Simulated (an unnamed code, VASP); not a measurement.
TlB in VASP and in the unnamed code

INCAR

```
PREC     = Accurate       # precision mode
ENCUT    = 600            # plane-wave cutoff, eV
EDIFF    = 1E-7           # SCF threshold, eV
ISMEAR   = 0              # smearing method
SIGMA    = 0.1            # smearing width, eV
LREAL    = F              # projectors in reciprocal space
LASPH    = T              # aspherical terms in the spheres
NELM     = 80             # most SCF steps
ALGO     = Normal         # electronic algorithm
ISIF     = 3              # what is computed and relaxed
LWAVE    = F              # write WAVECAR
LCHARG   = F              # write CHGCAR
GGA      = PE             # functional
IBRION   = 2              # ionic algorithm
NSW      = 100            # ionic steps
EDIFFG   = -0.01          # ionic threshold
```

File KPOINTS:

```
regular mesh
0
Gamma
  20 20 20
```

Contents of POSCAR:

```
TlB
1.0
   -1.8549424462      1.8549424462      2.5220337885
    1.8549424462     -1.8549424462      2.5220337885
    1.8549424462      1.8549424462     -2.5220337885
Tl B
1 1
Direct
    0.5000000000      0.5000000000      0.0000000000
    0.0000000000      0.0000000000      0.0000000000
```

Input for the unnamed code:

```yaml
crystal:
  lattice:
    - [-1.8549424462, 1.8549424462, 2.5220337885]
    - [1.8549424462, -1.8549424462, 2.5220337885]
    - [1.8549424462, 1.8549424462, -2.5220337885]
  atoms:
    - { symbol: Tl, position: [0.5, 0.5, 0.0] }
    - { symbol: B, position: [0.0, 0.0, 0.0] }
basis:
  ecutwfc: 420
kpoints:
  mp_grid: { grid: [20, 20, 20] }
hamiltonian:
  xc: pbe
scf:
  occupations: { method: gaussian, width: 0.1 }
output:
  forces: true
  stress: true
  eigenvalues: true
  write_density: true
  write_potential: true
  elf: true
  volumetric_format: npy
relax:
  adjacent_minimum: "off"
  f_tol: 0.01
  max_steps: 80
  cell: { stress_tol: 0.05 }
```

Alike in both runs: task relaxation of cell and atoms; functional PBE; k mesh 20 × 20 × 20; occupations gaussian, width 0.1 eV; no spin polarisation.

|  | VASP | unnamed code |
| --- | --- | --- |
| version | VASP 6.6.1 | unnamed code |
| potentials or method | VASP PAW PBE potentials, release 64 (Tl_d, B) | scalar-relativistic, plane waves, PAW |
| plane-wave cutoff (eV) | 600 | 420 |
| valence electrons in the cell | 16 | 16 |

The unnamed code gave:

| Item | Value |
| --- | --- |
| gap on the k mesh at the Fermi level, each at its own relaxed structure (eV) | none |
| relaxed volume (Å³/atom) | 17.38 |
| relaxed length of the cell vector where the two differ most in proportion (Å) | 3.663 |

Question: Estimate VASP's values.

Answer: gap on the k mesh at the Fermi level, each at its own relaxed structure (eV): none; relaxed volume (Å³/atom): 17.38; relaxed length of the cell vector where the two differ most in proportion (Å): 3.664.

A gap of «none» marks a metal or a gap that the smearing closes.

Spin-orbit coupling is off throughout.

Cost of the runs:

|  | VASP | unnamed code |
| --- | --- | --- |
| wall time | not given | 62 s |
| run on | 1 core | 1 thread |
| processor | Intel Xeon Platinum 8259CL (Skylake/Cascade Lake) | AMD EPYC 7B13 (Zen 3) |
| launch command | `mpirun -np 1 vasp_std > vasp.out` | `dft run input.yaml --threads 1 --pin off --max-ram 2560MiB --backend cpu --events-out ev --progress --plain --runs-dir out` |

Each time is that of a single run on a host shared with other jobs, which can slow it. The unnamed code's time covers its whole relaxation, of 5 steps. The unnamed code was a development build. These times show the scale of the cost.
